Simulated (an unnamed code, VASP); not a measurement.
# ZrNbSe3 in VASP and in the unnamed code

INCAR

```
  ALGO = Normal
  EDIFF = 1E-7
  EDIFFG = -0.04
  ENCUT = 600
  GGA = PE
  IBRION = 2
  ISIF = 3
  ISMEAR = 0
  ISPIN = 2
  LASPH = T
  LCHARG = F
  LMAXMIX = 4
  LORBIT = 11
  LREAL = F
  LWAVE = F
  MAGMOM = -0.01 3.14 -0.13 -0.13 -0.13
  NELM = 150
  NSW = 90
  PREC = Accurate
  SIGMA = 0.1
```

Contents of KPOINTS:

```
k-points
0
Gamma
  4 4 4
```

The input POSCAR:

```
ZrNbSe3
1.0
    4.6319791800      0.0000000000      0.0000000000
    0.0000000000      4.6319791800      0.0000000000
    0.0000000000      0.0000000000      4.6319791800
Zr Nb Se
1 1 3
Direct
    0.5000000000      0.5000000000      0.5000000000
    0.0000000000      0.0000000000      0.0000000000
    0.5000000000      0.5000000000      0.0000000000
    0.0000000000      0.5000000000      0.5000000000
    0.5000000000      0.0000000000      0.5000000000
```

Input for the unnamed code:

```yaml
crystal:
  lattice:
    - [4.63197918, 0.0, 0.0]
    - [0.0, 4.63197918, 0.0]
    - [0.0, 0.0, 4.63197918]
  atoms:
    - { symbol: Zr, position: [0.5, 0.5, 0.5] }
    - { symbol: Nb, position: [0.0, 0.0, 0.0] }
    - { symbol: Se, position: [0.5, 0.5, 0.0] }
    - { symbol: Se, position: [0.0, 0.5, 0.5] }
    - { symbol: Se, position: [0.5, 0.0, 0.5] }
basis:
  ecutwfc: 420
kpoints:
  mp_grid: { grid: [4, 4, 4] }
hamiltonian:
  xc: pbe
scf:
  occupations: { method: gaussian, width: 0.1 }
  lower_state_search: "off"
output:
  forces: true
  stress: true
  eigenvalues: true
  populations: true
magnetization:
  spin_polarized: true
relax:
  adjacent_minimum: "off"
  f_tol: 0.04
  max_steps: 70
  cell: { stress_tol: 0.4 }
```

Change from the starting cell: species swapped into the ZnAgF3 type (Pm-3m, No. 221).

Alike in both runs: task relaxation of cell and atoms; functional PBE; k mesh 4 × 4 × 4; occupations gaussian, width 0.1 eV; collinear spin.

|  | VASP | unnamed code |
| --- | --- | --- |
| version | VASP 6.6.1 | unnamed code |
| potentials or method | VASP PAW PBE potentials, release 64 (Zr_sv, Nb_sv, Se), cutoff 600 eV | scalar-relativistic, plane waves, PAW |
| valence electrons in the cell | 43 | 73 |

The unnamed code gave:

* gap on the k mesh at the Fermi level, each at its own relaxed structure (eV): none
* net moment per atom (μB): 0.55
* size of the moment on the site where the two differ most (μB): 2.85
* relaxed volume (Å³/atom): 27.12
* relaxed length of the cell vector where the two differ most in proportion (Å): 5.138

Which values does VASP return?

gap on the k mesh at the Fermi level, each at its own relaxed structure (eV): none; net moment per atom (μB): 0.55; size of the moment on the site where the two differ most (μB): 2.39; relaxed volume (Å³/atom): 27.31; relaxed length of the cell vector where the two differ most in proportion (Å): 5.149.

Site moments also hang on the region over which each program counts them. A gap of «none» marks a metal or a gap that the smearing closes. VASP's potentials hold 43 valence electrons a cell and the unnamed code's 73, so a difference there can come from the potentials and not from the codes. The unnamed code's warnings: no starting moments.

Noted on VASP's run: the volume moved by over 15 %; too few bands were computed for a metal, which touches its energy and stress.

Time and hardware:

- unnamed code: 44 s of wall time on 1 thread of an Arm Neoverse V2, started by `dft run input.yaml --threads 1 --pin off --max-ram 2560MiB --backend cpu --events-out ev --progress --plain --runs-dir out`.

Each run was timed once on a host shared with other jobs, which can slow it. The unnamed code's time covers its whole relaxation, of 6 steps. The unnamed code was a development build. These times show the scale of the cost.
